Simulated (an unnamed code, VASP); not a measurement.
BN: VASP beside the unnamed code

INCAR

```
SYSTEM = BN
PREC = Accurate ; ENCUT = 520
EDIFF = 1E-6 ; ISMEAR = 0
SIGMA = 0.05 ; LREAL = .False.
LASPH = .True. ; NELM = 80
ALGO = Normal ; ISIF = 2
LWAVE = .False. ; LCHARG = .False.
NBANDS = 16
```

File KPOINTS:

```
Automatic mesh
0
Gamma
  12 12 4
  0 0 0
```

File POSCAR:

```
BN
1.0
    2.4479325605      0.0000000000      0.0000000000
   -1.2239662803      2.1199717842      0.0000000000
    0.0000000000      0.0000000000      6.3897665594
B N
2 2
Direct
    0.3333333333      0.6666666667      0.2500000000
    0.6666666667      0.3333333333      0.7500000000
    0.3333333333      0.6666666667      0.7500000000
    0.6666666667      0.3333333333      0.2500000000
```

Input for the unnamed code:

```yaml
crystal:
  lattice:
    - [2.4479325605, 0.0, 0.0]
    - [-1.2239662803, 2.1199717842, 0.0]
    - [0.0, 0.0, 6.3897665594]
  atoms:
    - { symbol: B, position: [0.3333333333, 0.6666666667, 0.25] }
    - { symbol: B, position: [0.6666666667, 0.3333333333, 0.75] }
    - { symbol: "N", position: [0.3333333333, 0.6666666667, 0.75] }
    - { symbol: "N", position: [0.6666666667, 0.3333333333, 0.25] }
basis:
  ecutwfc: 520.0
kpoints:
  mp_grid: { grid: [12, 12, 4] }
hamiltonian:
  xc: lda
  pseudopotentials: { kind: paw, paw: { folder: soft_1 } }
scf:
  occupations: { method: gaussian, width: 0.05 }
output:
  forces: true
  stress: true
  eigenvalues: true
```

Alike in both runs: task single point; functional LDA; k mesh 12 × 12 × 4; occupations gaussian, width 0.05 eV; no spin polarisation.

```csv
,VASP,unnamed code
version,VASP 6.6.1,unnamed code
potentials or method,"VASP PAW LDA potentials, release 64 (B, N), cutoff 520 eV","scalar-relativistic, plane waves, PAW"
valence electrons in the cell,16,16
```

```csv
,VASP,unnamed code,unnamed code less VASP
gap on the k mesh at the Fermi level (eV),4.09,4.11,+0.013
least direct gap on the mesh (eV),4.53,4.54,+0.013
pressure (GPa),14.5,13.8,-0.65
"traceless stress, the component that is largest in VASP (GPa)",-14.07,-13.21,+0.857
```

LDA's correlation is that of Perdew and Zunger in VASP and of Perdew and Wang (1992) in the unnamed code.

Run times:

- unnamed code: 1.2 s of wall time on 1 thread of an Intel Xeon 6975P-C (Granite Rapids), started by `dft run input.yaml --threads 1 --pin off --max-ram 2048MiB --backend cpu --events-out ev --progress --plain --runs-dir out`.

Each run was timed once on a host shared with other jobs, which can slow it. A time includes anything else that the run computed. The unnamed code was a development build.
